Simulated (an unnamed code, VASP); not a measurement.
# SnO2 in VASP and in the unnamed code

```
CELL_PARAMETERS angstrom
3.23734 1.86908 4.29084
-3.23734 1.86908 4.29084
0.00000 -3.73816 4.29084
ATOMIC_POSITIONS crystal
Sn 0.86599 0.86417 0.86417
Sn 0.36598 0.36420 0.86418
Sn 0.36598 0.86418 0.36420
Sn 0.86599 0.36419 0.36419
O 0.14135 0.61110 0.61110
O 0.64130 0.11111 0.61110
O 0.64130 0.61110 0.11111
O 0.57937 0.62292 0.62292
O 0.14133 0.11111 0.11111
O 0.07932 0.12294 0.62291
O 0.07932 0.62291 0.12294
O 0.57938 0.12292 0.12292
```

Change from the starting cell: mode 20 frozen in at -0.025 Å and mode 26 at +0.138 Å (largest displacements).

Alike in both runs: task single point; functional PBE; dispersion D3(BJ); k mesh 6 × 6 × 6; occupations gaussian, width 0.05 eV; no spin polarisation.

|  | VASP | unnamed code |
| --- | --- | --- |
| version | VASP 6.6.1 | unnamed code |
| potentials or method | VASP PAW PBE potentials, release 64 (Sn_d, O) | scalar-relativistic, plane waves, PAW |
| plane-wave cutoff (eV) | 520 | 520 |
| valence electrons in the cell | 104 | 104 |

VASP gave:

```
gap on the k mesh at the Fermi level (eV)                     : 1.42
least direct gap on the mesh (eV)                             : 1.47
pressure (GPa)                                                : 3.0
traceless stress, the component that is largest in VASP (GPa) : 10.09
rms of the force components (eV/Å)                            : 0.769
```

Problem. What did the unnamed code give for the same quantities?

Solution. gap on the k mesh at the Fermi level (eV): 1.45; least direct gap on the mesh (eV): 1.49; pressure (GPa): 2.3; traceless stress, the component that is largest in VASP (GPa): 9.94; rms of the force components (eV/Å): 0.751.

Atom by atom the forces differ by 0.031 eV/Å (rms over components).

Time and hardware:

- unnamed code: 11 s of wall time on 4 threads of an Intel Xeon 6975P-C (Granite Rapids), started by `dft run input.yaml --threads 4 --pin off --max-ram 8192MiB --backend cpu --events-out ev --progress --plain --runs-dir out`.

Each run was timed once on a host shared with other jobs, which can slow it. A run may also have computed things that aren't shown. The unnamed code was a development build. These times show the scale of the cost.
